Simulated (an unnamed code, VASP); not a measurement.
**Two plane-wave programs on C**

```
C
1.0
     2.47061    0.00000    0.00000
    -1.23531    2.13961    0.00000
     0.00000    0.00000   12.10347
C
12
Direct
  0.66667 0.33333 0.35417
  0.33333 0.66667 0.85417
  0.66667 0.33333 0.14583
  0.33333 0.66667 0.64583
  0.66667 0.33333 0.47917
  0.33333 0.66667 0.97917
  0.66667 0.33333 0.02083
  0.33333 0.66667 0.52083
  0.00000 0.00000 0.81250
  0.00000 0.00000 0.31250
  0.00000 0.00000 0.68750
  0.00000 0.00000 0.18750
```

Alike in both runs: task single point; functional revPBE; k mesh 12 × 12 × 3; occupations fermi-dirac, width 0.05 eV; no spin polarisation.

|  | VASP | unnamed code |
| --- | --- | --- |
| version | VASP 6.6.1 | unnamed code |
| potentials or method | VASP PAW PBE potentials, release 64 (C) | unnamed-code PAW |
| plane-wave cutoff (eV) | 520 | 420 |
| valence electrons in the cell | 48 | 48 |

|  | VASP | unnamed code | unnamed code less VASP |
| --- | --- | --- | --- |
| gap on the k mesh at the Fermi level (eV) | 4.53 | 4.54 | +0.012 |
| least direct gap on the mesh (eV) | 5.44 | 5.45 | +0.012 |
| rms of the force components (eV/Å) | 0.169 | 0.169 | -0.0003 |

VASP's potentials were made for PBE, not for revPBE. Atom by atom the forces differ by 0.001 eV/Å (rms over components).

Noted on the unnamed code's run: odd divisions of the mesh miss points on the zone boundary, where band edges often lie, so the gap on the mesh can be too wide.

How long it took:

|  | VASP | unnamed code |
| --- | --- | --- |
| wall time | not given | 3.9 s |
| run on | 1 core | 2 threads |
| processor | AMD EPYC 7R13 (Zen 3) | Arm Neoverse V1 |
| launch command | `mpirun -np 1 vasp_std > vasp.out` | `dft run input.yaml --threads 2 --pin off --max-ram 5120MiB --backend cpu --events-out ev --progress --plain --runs-dir out` |

Each run was timed once on a host shared with other jobs, which can slow it. A run may also have computed things that aren't shown. The unnamed code was a development build. These times show the scale of the cost.
